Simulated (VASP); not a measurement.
# BAs in VASP: single point with LDA

Aim: the single point of BAs with LDA.

Everything below comes from runs of VASP 6.6.1. Logs are shortened: lines on timing, memory, paths and dates and some standing lists are left out, and cuts for length are marked.

### Step 1. The cell of the first run

The cell holds a slab with vacuum, 2 atoms: a = 3.328 Å, b = 3.328 Å, c = 20.860 Å, α = 90.00°, β = 90.00°, γ = 120.00°.

### Step 2. Single point, LDA

INCAR

```
SYSTEM = BAs
ALGO = Normal
DIPOL = 0.5 0.5 0.646
EDIFF = 1E-6
ENCUT = 420
GGA_COMPAT = .FALSE.
IDIPOL = 3
ISIF = 2
ISMEAR = 0
LASPH = .TRUE.
LCHARG = .TRUE.
LDIPOL = .TRUE.
LELF = .TRUE.
LREAL = .FALSE.
LVACPOTAV = .TRUE.
LVHAR = .TRUE.
LWAVE = .FALSE.
NBANDS = 11
NELM = 120
NELMDL = -8
PREC = Accurate
SIGMA = 0.04
```

KPOINTS

```
k-points
0
G
  12 12 1
  0 0 0
```

POSCAR

```
BAs
1.0
    3.3278700187      0.0000000000      0.0000000000
   -1.6639350094      2.8820199767      0.0000000000
    0.0000000000      0.0000000000     20.8600000000
B As
1 1
Direct
    0.3333333333      0.6666666667      0.6462821111
    0.0000000000      0.0000000000      0.6450680458
```

Potentials or basis: VASP PAW LDA potentials, release 64 (B, As).

Launch:

```bash
$ cat potpaw_LDA.64/B/POTCAR potpaw_LDA.64/As/POTCAR > POTCAR
$ mpirun -np 1 vasp_std > vasp.out
```

OUTCAR:

```text
SYSTEM = BAs
   EDIFF = 1E-6
   ENCUT = 420
   ISIF = 2
   ISMEAR = 0
   LASPH = .TRUE.
   LREAL = .FALSE.
   NELM = 120
   NELMDL = -8
   PREC = Accurate

 ion  position               nearest neighbor table
   1  0.333  0.667  0.646-   2 1.92   2 1.92   2 1.92
   2  0.000  0.000  0.645-   1 1.92   1 1.92   1 1.92

  LATTYP: Found a hexagonal cell.
 ALAT       =     3.3278700187
 C/A-ratio  =     6.2682736654

  Lattice vectors:

 A1 = (   3.3278700187,   0.0000000000,   0.0000000000)
 A2 = (  -1.6639350094,   2.8820199767,   0.0000000000)
 A3 = (   0.0000000000,   0.0000000000,  20.8600000000)

Analysis of symmetry for initial positions (statically):
=====================================================================
 Subroutine PRICEL returns:
 Original cell was already a primitive cell.

 Routine SETGRP: Setting up the symmetry group for a
 hexagonal supercell.

 Subroutine GETGRP returns: Found  6 space group operations
 (whereof  6 operations were pure point group operations)
 out of a pool of 24 trial point group operations.

The static configuration has the point symmetry C_3v.

Analysis of symmetry for dynamics (positions and initial velocities):
=====================================================================
 Subroutine PRICEL returns:
 Original cell was already a primitive cell.

 Routine SETGRP: Setting up the symmetry group for a
 hexagonal supercell.

 Subroutine GETGRP returns: Found  6 space group operations
 (whereof  6 operations were pure point group operations)
 out of a pool of 24 trial point group operations.

The dynamic configuration has the point symmetry C_3v.

 Subroutine INISYM returns: Found  6 space group operations
 (whereof  6 operations are pure point group operations),
 and found     1 'primitive' translations

----------------------------------------------------------------------------------------

                                     Primitive cell

  volume of cell :     200.0680

  direct lattice vectors                    reciprocal lattice vectors
     3.327870019  0.000000000  0.000000000     0.300492506  0.173489429  0.000000000
    -1.663935009  2.882019977  0.000000000     0.000000000  0.346978858  0.000000000
     0.000000000  0.000000000 20.860000000     0.000000000  0.000000000  0.047938639

  length of vectors
     3.327870019  3.327870019 20.860000000     0.346978858  0.346978858  0.047938639

  position of ions in fractional coordinates (direct lattice)
     0.333333333  0.666666667  0.646282111
     0.000000000  0.000000000  0.645068046

  ion indices of the primitive-cell ions
   primitive index   ion index
                 1           1
                 2           2

----------------------------------------------------------------------------------------

 KPOINTS: k-points

Automatic generation of k-mesh.
 Grid dimensions read from file:
 generate k-points for:   12   12    1

 Generating k-lattice:

  Cartesian coordinates                     Fractional coordinates (reciprocal lattice)
     0.025041042  0.014457452  0.000000000     0.083333333  0.000000000  0.000000000
     0.000000000  0.028914905  0.000000000     0.000000000  0.083333333  0.000000000
     0.000000000  0.000000000  0.047938639     0.000000000  0.000000000  1.000000000

  Length of vectors
     0.028914905  0.028914905  0.047938639

  Shift w.r.t. Gamma in fractional coordinates (k-lattice)
     0.000000000  0.000000000  0.000000000

 Subroutine IBZKPT returns following result:
 ===========================================

 Found     19 irreducible k-points:

 Following reciprocal coordinates:
            Coordinates               Weight
  0.000000  0.000000  0.000000      1.000000
  0.083333 -0.000000  0.000000      6.000000
  0.166667 -0.000000  0.000000      6.000000
  0.250000  0.000000  0.000000      6.000000
  0.333333  0.000000  0.000000      6.000000
  0.416667  0.000000  0.000000      6.000000
[... 11 lines left out ...]
  0.333333  0.250000  0.000000     12.000000
  0.333333  0.333333  0.000000      2.000000
   k-points           NKPTS =     19   k-points in BZ     NKDIM =     19   number of bands    NBANDS=     11
   number of dos      NEDOS =    301   number of ions     NIONS =      2
   total plane-waves  NPLWV =  80640
   dimension x,y,z NGX =    24 NGY =   24 NGZ =  140
   dimension x,y,z NGXF=    48 NGYF=   48 NGZF=  280
   ions per type =               1   1
   NGX,Y,Z   is equivalent  to a cutoff of  11.99, 11.99, 11.16 a.u.
   NGXF,Y,Z  is equivalent  to a cutoff of  23.98, 23.98, 22.31 a.u.
 SYSTEM =  BAs
   PREC   = accura    normal or accurate (medium, high low for compatibility)
   ISTART =      0    job   : 0-new  1-cont  2-samecut
   ICHARG =      2    charge: 1-file 2-atom 10-const
   ISPIN  =      1    spin polarized calculation?
   LNONCOLLINEAR =      F non collinear calculations
   LSORBIT =      F    spin-orbit coupling
   LASPH  =      T    aspherical Exc in radial PAW
   ENCUT  =  420.0 eV  30.87 Ry    5.56 a.u.   5.56  5.56 34.86*2*pi/ulx,y,z
   NELM   =    120;   NELMIN=  2; NELMDL= -8     # of ELM steps
   EDIFF  = 0.1E-05   stopping-criterion for ELM
   LREAL  =      F    real-space projection
   EDIFFG = 0.1E-04   stopping-criterion for IOM
   NSW    =      0    number of steps for IOM
   IBRION =     -1    ionic relax: 0-MD 1-quasi-New 2-CG
   NFREE  =      0    steps in history (QN), initial steepest desc. (CG)
   ISIF   =      2    stress and relaxation
   ISYM   =      2    0-nonsym 1-usesym 2-fastsym
   POTIM  = 0.5000    time-step for ionic-motion
   TEBEG  =    0.0;   TEEND  =   0.0 temperature during run
   PSTRESS=    0.0 pullay stress
   NELECT =       8.0000    total number of electrons
   NUPDOWN=      -1.0000    fix difference up-down
   EMIN   =  10.00;   EMAX   =-10.00  energy-range for DOS
   EFERMI =   0.00;   METHOD = LEGACY
   ISMEAR =     0;   SIGMA  =   0.04  broadening in eV -4-tet -1-fermi 0-gaus
   EFERMI_NEDOS =   21; number of points for ismear=-14 and -15
   IALGO  =     38    algorithm
   IMIX   =      4    mixing-type and parameters
     AMIX     =   0.40;   BMIX     =  1.00
     AMIX_MAG =   1.60;   BMIX_MAG =  1.00
  volume/ion in A,a.u.               =     100.03       675.06
  Fermi-wavevector in a.u.,A,eV,Ry     =   0.559816  1.057900  4.263990  0.313394
  Thomas-Fermi vector in A             =   1.595426
   LORBIT       =      0    0 simple, 1 ext, 2 COOP (PROOUT), +10 PAW based schemes
   GGA     = CA    functional components
   LHFCALC =     F    Hartree Fock is set to
   AEXX    =    0.0000 exact exchange contribution
   IVDW    =     0    specifies the selected vdW correction
   LEPSILON=     F    determine dielectric tensor
   LRPA    =     F    only Hartree local field effects (RPA)
 non-spin polarized calculation
 Gauss-broadening in eV      SIGMA  =   0.04
  energy-cutoff  :      420.00
  volume of cell :      200.07
 maximum number of plane-waves:      3981
 NGX is ok and might be reduce to    24
   NGX = 11   NGY = 11   NGZ = 69

 dipolmoment           0.000000      0.000000     -0.000001 electrons x Angstroem

 number of electron       8.0000001 magnetization

 dipolmoment           0.000000      0.000000      0.001264 electrons x Angstroem

 Free energy of the ion-electron system (eV)
  ---------------------------------------------------
  ext. energy  EPLUGINS =         0.00000000
  ---------------------------------------------------
  free energy    TOTEN  =       -11.89261023 eV

  energy without entropy =      -11.89261023  energy(sigma->0) =      -11.89261023

 E-fermi :  -3.3717     XC(G=0):  -2.1481

 val. band max:       -3.5942718926   @ k =   0.3333   0.3333   0.0000
 cond. band min:      -2.8902020666   @ k =   0.3333   0.3333   0.0000
 fundamental gap:      0.7040698260
 Fermi energy:        -3.3717455572

 k-point     1 :       0.0000    0.0000    0.0000
  band No.  band energies     occupation
      1     -17.6516      2.00000
      2      -7.7482      2.00000
      3      -5.0863      2.00000
      4      -5.0863      2.00000
      5       0.0076      0.00000
      6       0.8347      0.00000
      7       1.2252      0.00000
      8       1.3628      0.00000
      9       1.3628      0.00000
     10       1.5458      0.00000
     11       2.4559      0.00000

 k-point     2 :       0.0833   -0.0000    0.0000
  band No.  band energies     occupation
      1     -17.5520      2.00000
      2      -7.6344      2.00000
      3      -5.7101      2.00000
      4      -5.3096      2.00000
      5       0.1273      0.00000
      6       0.7459      0.00000
      7       1.3452      0.00000
      8       1.6664      0.00000
      9       1.8026      0.00000
     10       1.8401      0.00000
     11       2.5722      0.00000

 k-point     3 :       0.1667   -0.0000    0.0000
  band No.  band energies     occupation
      1     -17.2568      2.00000
      2      -7.2962      2.00000
      3      -7.0981      2.00000
      4      -5.8249      2.00000
      5       0.2959      0.00000
      6       0.5000      0.00000
      7       1.6919      0.00000
      8       2.0446      0.00000
      9       2.6394      0.00000
     10       2.9612      0.00000
     11       3.0407      0.00000
[... 197 lines left out ...]
 k-point    18 :       0.3333    0.2500    0.0000
  band No.  band energies     occupation
      1     -14.8240      2.00000
      2     -11.4534      2.00000
      3      -9.4221      2.00000
      4      -4.1289      2.00000
      5      -2.3870      0.00000
      6       2.5691      0.00000
      7       2.9739      0.00000
      8       4.2153      0.00000
      9       5.1311      0.00000
     10       5.9741      0.00000
     11       6.1833      0.00000

 k-point    19 :       0.3333    0.3333    0.0000
  band No.  band energies     occupation
      1     -14.6352      2.00000
      2     -11.4808      2.00000
      3      -9.8364      2.00000
      4      -3.5943      2.00000
      5      -2.8902      0.00000
      6       2.6556      0.00000
      7       3.2350      0.00000
      8       4.8638      0.00000
      9       5.7350      0.00000
     10       6.1690      0.00000
     11       6.7767      0.00000

------------------------ aborting loop because EDIFF is reached ----------------------------------------

  FORCE on cell =-STRESS in cart. coord.  units (eV):
  Direction    XX          YY          ZZ          XY          YZ          ZX
  --------------------------------------------------------------------------------------
  -------------------------------------------------------------------------------------
  Total        0.5476795      0.5476795     -0.0070306     -0.0000000      0.0000000      0.0000000
  in kB        4.3859072      4.3859072     -0.0563024     -0.0000000      0.0000000      0.0000000
  external PRESSURE =       2.9051707 kB  Pullay stress =       0.0000000 kB

 VOLUME and BASIS-vectors are now :
 -----------------------------------------------------------------------------
  energy-cutoff  :      420.00
  volume of cell :      200.07
      direct lattice vectors                 reciprocal lattice vectors
     3.327870019  0.000000000  0.000000000     0.300492506  0.173489429  0.000000000
    -1.663935009  2.882019977  0.000000000     0.000000000  0.346978858  0.000000000
     0.000000000  0.000000000 20.860000000     0.000000000  0.000000000  0.047938639

 POSITION                                       TOTAL-FORCE (eV/Angst)
 -----------------------------------------------------------------------------------
     -0.00000      1.92135     13.48144         0.000000     -0.000000     -0.039414
      0.00000      0.00000     13.45612        -0.000000      0.000000      0.039414
 -----------------------------------------------------------------------------------
    total drift:                               -0.000000      0.000000     -0.000044

  FREE ENERGIE OF THE ION-ELECTRON SYSTEM (eV)
  ---------------------------------------------------
  free  energy   TOTEN  =       -11.8926102303 eV

  energy  without entropy=      -11.8926102303  energy(sigma->0) =      -11.89261023

 vacuum level on the upper side and lower side of the slab         1.494         1.470
```

It took 40 s on 1 thread of Intel Xeon Platinum 8259CL at 2.50GHz (Skylake/Cascade Lake), shared host; peak memory 0.21 GiB.

What came out:

| Quantity | Value |
| --- | --- |
| Free energy | -11.8926 eV |
| Largest force | 0.039 eV/Å |
| Band gap on the k mesh | 0.70 eV |

Forces on the atoms (eV/Å):
```
B    0.000  0.000 -0.039
As   0.000  0.000  0.039
```

Levels at points of the mesh, in eV from the valence-band top:
| k point | band 1 | band 2 | band 3 | band 4 | band 5 | band 6 | band 7 | band 8 |
| --- | --- | --- | --- | --- | --- | --- | --- | --- |
| (0.00, 0.00, 0.00) | -14.06 | -4.15 | -1.49 | -1.49 | 3.60 | 4.43 | 4.82 | 4.96 |
| (0.50, 0.00, 0.00) | -11.56 | -8.33 | -3.66 | -1.11 | 1.39 | 2.67 | 7.54 | 8.16 |
